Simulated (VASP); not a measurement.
# AlP in VASP: a series of runs

AlP is run at these levels: PBE+D3(BJ); tasks: single point.

All numbers are computed with VASP 6.6.1; they aren't measurements. Logs are shortened: lines on timing, memory, paths and dates and some standing lists are left out, and cuts for length are marked.

### Step 1. The cell of the first run

The cell holds a slab with vacuum, 4 atoms: a = 3.927 Å, b = 3.927 Å, c = 17.504 Å, α = 90.00°, β = 90.00°, γ = 120.00°.

### Step 2. Single point, PBE+D3(BJ) (layers slid over each other)

Contents of INCAR:

```
SYSTEM = AlP
  PREC = Accurate
  ENCUT = 400
  EDIFF = 1E-6
  ISMEAR = 0
  SIGMA = 0.05
  LREAL = .False.
  LASPH = .True.
  NELM = 120
  ALGO = Normal
  ISIF = 2
  LWAVE = .False.
  LCHARG = .True.
  LDIPOL = .True.
  IDIPOL = 3
  DIPOL = 0.5 0.5 0.365
  GGA = PE
  IVDW = 12
  LELF = .True.
  LVHAR = .True.
  LVACPOTAV = .True.
  NBANDS = 16
  GGA_COMPAT = .False.
  NELMDL = -8
```

Contents of KPOINTS:

```
Automatic mesh
0
Gamma
  9 9 1
  0 0 0
```

Contents of POSCAR:

```
AlP
1.0
    3.9268568308      0.0000000000      0.0000000000
   -1.9634284154      3.4007577725      0.0000000000
    0.0000000000      0.0000000000     17.5035491357
Al P
2 2
Direct
    0.3333333333      0.6666666667      0.2570907172
    0.6666666667      0.3333333333      0.4725769902
    0.6666666667      0.3333333333      0.2571921005
    1.0000000000      0.0000000000      0.4726783735
```

Potentials or basis: VASP PAW PBE potentials, release 64 (Al, P).

Run with:

```console
> cat potpaw_PBE.64/Al/POTCAR potpaw_PBE.64/P/POTCAR > POTCAR
> mpirun -np 1 vasp_std > vasp.out
```

OUTCAR:

```text
SYSTEM = AlP
   PREC = Accurate
   ENCUT = 400
   EDIFF = 1E-6
   ISMEAR = 0
   LREAL = .False.
   LASPH = .True.
   NELM = 120
   ISIF = 2
   GGA = PE
   IVDW = 12
   NELMDL = -8
 IVDW          = 12

 ion  position               nearest neighbor table
   1  0.333  0.667  0.257-   3 2.27   3 2.27   3 2.27
   2  0.667  0.333  0.473-   4 2.27   4 2.27   4 2.27
   3  0.667  0.333  0.257-   1 2.27   1 2.27   1 2.27
   4  0.000  0.000  0.473-   2 2.27   2 2.27   2 2.27

  LATTYP: Found a hexagonal cell.
 ALAT       =     3.9268568308
 C/A-ratio  =     4.4573942697

  Lattice vectors:

 A1 = (   3.9268568308,   0.0000000000,   0.0000000000)
 A2 = (  -1.9634284154,   3.4007577725,   0.0000000000)
 A3 = (   0.0000000000,   0.0000000000,  17.5035491357)

Analysis of symmetry for initial positions (statically):
=====================================================================
 Subroutine PRICEL returns:
 Original cell was already a primitive cell.

 Routine SETGRP: Setting up the symmetry group for a
 hexagonal supercell.

 Subroutine GETGRP returns: Found  6 space group operations
 (whereof  6 operations were pure point group operations)
 out of a pool of 24 trial point group operations.

The static configuration has the point symmetry C_3v.

Analysis of symmetry for dynamics (positions and initial velocities):
=====================================================================
 Subroutine PRICEL returns:
 Original cell was already a primitive cell.

 Routine SETGRP: Setting up the symmetry group for a
 hexagonal supercell.

 Subroutine GETGRP returns: Found  6 space group operations
 (whereof  6 operations were pure point group operations)
 out of a pool of 24 trial point group operations.

The dynamic configuration has the point symmetry C_3v.

 Subroutine INISYM returns: Found  6 space group operations
 (whereof  6 operations are pure point group operations),
 and found     1 'primitive' translations

----------------------------------------------------------------------------------------

                                     Primitive cell

  volume of cell :     233.7475

  direct lattice vectors                    reciprocal lattice vectors
     3.926856831  0.000000000  0.000000000     0.254656598  0.147026055  0.000000000
    -1.963428415  3.400757772  0.000000000     0.000000000  0.294052110  0.000000000
     0.000000000  0.000000000 17.503549136     0.000000000  0.000000000  0.057131270

  length of vectors
     3.926856831  3.926856831 17.503549136     0.294052110  0.294052110  0.057131270

[... 81 lines left out ...]
   PSTRESS=    0.0 pullay stress
   NELECT =      16.0000    total number of electrons
   NUPDOWN=      -1.0000    fix difference up-down
   EMIN   =  10.00;   EMAX   =-10.00  energy-range for DOS
   EFERMI =   0.00;   METHOD = LEGACY
   ISMEAR =     0;   SIGMA  =   0.05  broadening in eV -4-tet -1-fermi 0-gaus
   EFERMI_NEDOS =   21; number of points for ismear=-14 and -15
   IALGO  =     38    algorithm
   IMIX   =      4    mixing-type and parameters
     AMIX     =   0.40;   BMIX     =  1.00
     AMIX_MAG =   1.60;   BMIX_MAG =  1.00
  volume/ion in A,a.u.               =      58.44       394.35
  Fermi-wavevector in a.u.,A,eV,Ry     =   0.669678  1.265507  6.101781  0.448468
  Thomas-Fermi vector in A             =   1.744965
   LORBIT       =      0    0 simple, 1 ext, 2 COOP (PROOUT), +10 PAW based schemes
   GGA     = PE    functional components
   LHFCALC =     F    Hartree Fock is set to
   AEXX    =    0.0000 exact exchange contribution
   IVDW    =    12    specifies the selected vdW correction
   LEPSILON=     F    determine dielectric tensor
   LRPA    =     F    only Hartree local field effects (RPA)
 non-spin polarized calculation
 Gauss-broadening in eV      SIGMA  =   0.05
  energy-cutoff  :      400.00
  volume of cell :      233.75
 maximum number of plane-waves:      4285
 NGX is ok and might be reduce to    28
   NGX = 13   NGY = 13   NGZ = 57

 dipolmoment           0.000000      0.000000     -0.000019 electrons x Angstroem

 number of electron      16.0000001 magnetization

 dipolmoment           0.000000      0.000000      0.028384 electrons x Angstroem

 Free energy of the ion-electron system (eV)
  ---------------------------------------------------
  ext. energy  EPLUGINS =         0.00000000
  ---------------------------------------------------
  free energy    TOTEN  =       -18.73102619 eV

  energy without entropy =      -18.73102619  energy(sigma->0) =      -18.73102619

 E-fermi :  -1.4900     XC(G=0):  -4.1378

 val. band max:       -1.7542373823   @ k =   0.3333   0.3333   0.0000
 cond. band min:       0.1999839425   @ k =   0.4444  -0.0000   0.0000
 fundamental gap:      1.9542213248
 Fermi energy:        -1.4900321570

 k-point     1 :       0.0000    0.0000    0.0000
  band No.  band energies     occupation
      1     -12.7099      2.00000
      2     -12.2831      2.00000
      3      -4.5038      2.00000
      4      -3.0502      2.00000
      5      -2.9990      2.00000
      6      -2.9990      2.00000
[... 205 lines left out ...]
      3      -7.1235      2.00000
      4      -6.7717      2.00000
      5      -5.5585      2.00000
      6      -5.2140      2.00000
[... 8 lines left out ...]
     15       4.3347      0.00000
     16       4.9438      0.00000

------------------------ aborting loop because EDIFF is reached ----------------------------------------

 Edisp (eV)   -0.71725

 E8    (eV) :    -0.3070

  FORCE on cell =-STRESS in cart. coord.  units (eV):
  Direction    XX          YY          ZZ          XY          YZ          ZX
  --------------------------------------------------------------------------------------
  -------------------------------------------------------------------------------------
  Total      -0.04286    -0.04286    -0.75452     0.00000     0.00000    -0.00000
  in kB      -0.29374    -0.29374    -5.17169     0.00000     0.00000    -0.00000
  external pressure =       -1.92 kB  Pullay stress =        0.00 kB

 VOLUME and BASIS-vectors are now :
 -----------------------------------------------------------------------------
  energy-cutoff  :      400.00
  volume of cell :      233.75
      direct lattice vectors                 reciprocal lattice vectors
     3.926856831  0.000000000  0.000000000     0.254656598  0.147026055  0.000000000
    -1.963428415  3.400757772  0.000000000     0.000000000  0.294052110  0.000000000
     0.000000000  0.000000000 17.503549136     0.000000000  0.000000000  0.057131270

 POSITION                                       TOTAL-FORCE (eV/Angst)
 -----------------------------------------------------------------------------------
     -0.00000      2.26717      4.50000         0.000000      0.000000      0.134822
      1.96343      1.13359      8.27177        -0.000000     -0.000000     -0.229481
      1.96343      1.13359      4.50177         0.000000      0.000000      0.060063
      0.00000      0.00000      8.27355         0.000000      0.000000      0.034595
 -----------------------------------------------------------------------------------
    total drift:                                0.000000     -0.000000     -0.000080

  FREE ENERGIE OF THE ION-ELECTRON SYSTEM (eV)
  ---------------------------------------------------
  free  energy   TOTEN  =       -19.4482782098 eV

  energy  without entropy=      -19.4482782098  energy(sigma->0) =      -19.44827821

 vacuum level on the upper side and lower side of the slab         3.689         3.305
```

OSZICAR:

```text
N       E                     dE             d eps       ncg     rms          rms(c)
DAV:   1     0.573635025016E+02    0.57364E+02   -0.42418E+03   384   0.576E+02
DAV:   2    -0.129010728127E+02   -0.70265E+02   -0.63347E+02   560   0.114E+02
DAV:   3    -0.197492575597E+02   -0.68482E+01   -0.67719E+01   560   0.376E+01
[... 16 lines left out ...]
DAV:  20    -0.187309897739E+02   -0.12795E-03   -0.10695E-05   472   0.999E-03    0.741E-03
DAV:  21    -0.187310157258E+02   -0.25952E-04   -0.94213E-07   472   0.362E-03    0.318E-03
DAV:  22    -0.187310235621E+02   -0.78363E-05   -0.37076E-07   432   0.198E-03    0.173E-03
DAV:  23    -0.187310260276E+02   -0.24655E-05   -0.14965E-07   408   0.127E-03    0.340E-04
DAV:  24    -0.187310261883E+02   -0.16071E-06   -0.26079E-08   408   0.678E-04
   1 F= -.19448278E+02 E0= -.19448278E+02  d E =-.520924E-15
```

It took 80 s on 1 thread of Intel Xeon (Emerald Rapids), shared host; peak memory 0.29 GiB.

What came out:

- Free energy: -19.4483 eV
- Largest force: 0.229 eV/Å
- Band gap on the k mesh: 1.95 eV (least direct gap 2.17 eV)
- Dispersion energy per atom: -0.179 eV

Forces on the atoms (eV/Å):
```
Al   0.000  0.000  0.135
Al   0.000  0.000 -0.229
P    0.000  0.000  0.060
P    0.000  0.000  0.035
```

Levels at points of the mesh, in eV from the valence-band top:
| k point | band 6 | band 7 | band 8 | band 9 | band 10 | band 11 |
| --- | --- | --- | --- | --- | --- | --- |
| (0.00, 0.00, 0.00) | -1.24 | -0.88 | -0.88 | 2.12 | 2.60 | 4.27 |

Caveat: the cell differs from its parent crystal (layers slid over each other).

### Step 3. Single point, PBE+D3(BJ) (layers slid over each other)

Contents of INCAR:

```
PREC = Accurate
ENCUT = 400
EDIFF = 1E-6
ISMEAR = 0
SIGMA = 0.05
LREAL = False
LASPH = True
NELM = 120
ALGO = Normal
ISIF = 2
LWAVE = False
LCHARG = False
LDIPOL = True
IDIPOL = 3
DIPOL = 0.5 0.5 0.380
GGA = PE
IVDW = 12
NBANDS = 16
GGA_COMPAT = False
NELMDL = -8
```

Contents of KPOINTS:

```
Automatic mesh
0
Gamma
  9 9 1
```

Contents of POSCAR:

```
AlP
1.0
    3.9268568308      0.0000000000      0.0000000000
   -1.9634284154      3.4007577725      0.0000000000
    0.0000000000      0.0000000000     17.5035491357
Al P
2 2
Direct
    0.3333333333      0.6666666667      0.2570907172
    1.0000000000      0.0000000000      0.5028565635
    0.6666666667      0.3333333333      0.2571921005
    1.3333333333     -0.3333333333      0.5029579468
```

Potentials or basis: VASP PAW PBE potentials, release 64 (Al, P).

Run with:

```console
> cat potpaw_PBE.64/Al/POTCAR potpaw_PBE.64/P/POTCAR > POTCAR
> mpirun -np 1 vasp_std > vasp.out
```

Run time: 1.7 min. Hardware: 1 thread of Intel Xeon 8481C, shared host; peak memory 0.29 GiB.

The run converged. Its results:

| Property | Result |
| --- | --- |
| Free energy | -19.3516 eV |
| Largest force | 0.130 eV/Å |
| Band gap on the k mesh | 2.18 eV (least direct gap 2.45 eV) |
| Dispersion energy per atom | -0.163 eV |

Forces on the atoms (eV/Å):
```
Al   0.000  0.000  0.130
Al   0.000  0.000 -0.097
P    0.000  0.000  0.028
P    0.000  0.000 -0.062
```

Levels at points of the mesh, in eV from the valence-band top:
```tsv
k point	band 5	band 6	band 7	band 8	band 9	band 10	band 11	band 12
(0.00, 0.00, 0.00)	-1.09	-1.09	-0.91	-0.91	2.18	2.57	4.39	4.42
```

Caveat: the cell differs from its parent crystal (layers slid over each other).

### Step 4. Single point, PBE+D3(BJ) (layers slid over each other)

Contents of INCAR:

```
SYSTEM = AlP
ALGO = Normal ; DIPOL = 0.5 0.5 0.380
EDIFF = 1E-6 ; ENCUT = 400
GGA = PE ; GGA_COMPAT = .FALSE.
IDIPOL = 3 ; ISIF = 2
ISMEAR = 0 ; IVDW = 12
LASPH = .TRUE. ; LCHARG = .FALSE.
LDIPOL = .TRUE. ; LREAL = .FALSE.
LWAVE = .FALSE. ; NBANDS = 16
NELM = 120 ; NELMDL = -8
PREC = Accurate ; SIGMA = 0.05
```

Contents of KPOINTS:

```
k-points
0
G
  9 9 1
  0 0 0
```

Contents of POSCAR:

```
AlP
1.0
    3.9268568308      0.0000000000      0.0000000000
   -1.9634284154      3.4007577725      0.0000000000
    0.0000000000      0.0000000000     17.5035491357
Al P
2 2
Direct
    0.3333333333      0.6666666667      0.2570907172
    0.6666666667      0.3333333333      0.5028565635
    0.6666666667      0.3333333333      0.2571921005
    1.0000000000      0.0000000000      0.5029579468
```

Potentials or basis: VASP PAW PBE potentials, release 64 (Al, P).

Run with:

```console
> cat potpaw_PBE.64/Al/POTCAR potpaw_PBE.64/P/POTCAR > POTCAR
> mpirun -np 1 vasp_std > vasp.out
```

OUTCAR:

```text
SYSTEM = AlP
   EDIFF = 1E-6
   ENCUT = 400
   GGA = PE
   ISIF = 2
   ISMEAR = 0
   IVDW = 12
   LASPH = .TRUE.
   LREAL = .FALSE.
   NELM = 120
   NELMDL = -8
   PREC = Accurate
 IVDW          = 12

 ion  position               nearest neighbor table
   1  0.333  0.667  0.257-   3 2.27   3 2.27   3 2.27
   2  0.667  0.333  0.503-   4 2.27   4 2.27   4 2.27
   3  0.667  0.333  0.257-   1 2.27   1 2.27   1 2.27
   4  0.000  0.000  0.503-   2 2.27   2 2.27   2 2.27

[... 424 lines left out ...]
  Direction    XX          YY          ZZ          XY          YZ          ZX
  --------------------------------------------------------------------------------------
  -------------------------------------------------------------------------------------
  Total      -0.11732    -0.11732    -0.70497    -0.00000     0.00000     0.00000
  in kB      -0.80418    -0.80418    -4.83205    -0.00000     0.00000     0.00000
  external pressure =       -2.15 kB  Pullay stress =        0.00 kB

 VOLUME and BASIS-vectors are now :
 -----------------------------------------------------------------------------
  energy-cutoff  :      400.00
  volume of cell :      233.75
      direct lattice vectors                 reciprocal lattice vectors
     3.926856831  0.000000000  0.000000000     0.254656598  0.147026055  0.000000000
    -1.963428415  3.400757772  0.000000000     0.000000000  0.294052110  0.000000000
     0.000000000  0.000000000 17.503549136     0.000000000  0.000000000  0.057131270

 POSITION                                       TOTAL-FORCE (eV/Angst)
 -----------------------------------------------------------------------------------
     -0.00000      2.26717      4.50000         0.000000     -0.000000      0.097609
      1.96343      1.13359      8.80177        -0.000000      0.000000     -0.130305
      1.96343      1.13359      4.50177        -0.000000     -0.000000      0.061400
      0.00000      0.00000      8.80355         0.000000     -0.000000     -0.028703
 -----------------------------------------------------------------------------------
    total drift:                                0.000000     -0.000000     -0.000162

  FREE ENERGIE OF THE ION-ELECTRON SYSTEM (eV)
  ---------------------------------------------------
  free  energy   TOTEN  =       -19.3516796354 eV

  energy  without entropy=      -19.3516796354  energy(sigma->0) =      -19.35167964

 vacuum level on the upper side and lower side of the slab         3.489         3.291
```

Wall time 84 s (1 thread of Intel Xeon 8481C, shared host); peak memory 0.29 GiB.

What came out:

| Property | Result |
| --- | --- |
| Free energy | -19.3517 eV |
| Largest force | 0.130 eV/Å |
| Band gap on the k mesh | 2.17 eV (least direct gap 2.44 eV) |
| Dispersion energy per atom | -0.163 eV |

Forces in eV/Å, atoms in the order of the input:
```
Al   0.000  0.000  0.098
Al   0.000  0.000 -0.130
P    0.000  0.000  0.061
P    0.000  0.000 -0.029
```

Levels at points of the mesh, in eV from the valence-band top:
| k point | band 4 | band 5 | band 6 | band 7 | band 8 | band 9 | band 10 | band 11 | band 12 | band 13 |
| --- | --- | --- | --- | --- | --- | --- | --- | --- | --- | --- |
| (0.00, 0.00, 0.00) | -1.56 | -1.10 | -1.10 | -0.91 | -0.91 | 2.17 | 2.56 | 4.38 | 4.41 | 4.41 |

Caveat: the cell differs from its parent crystal (layers slid over each other).

(Part 1 of 2 ends here.)
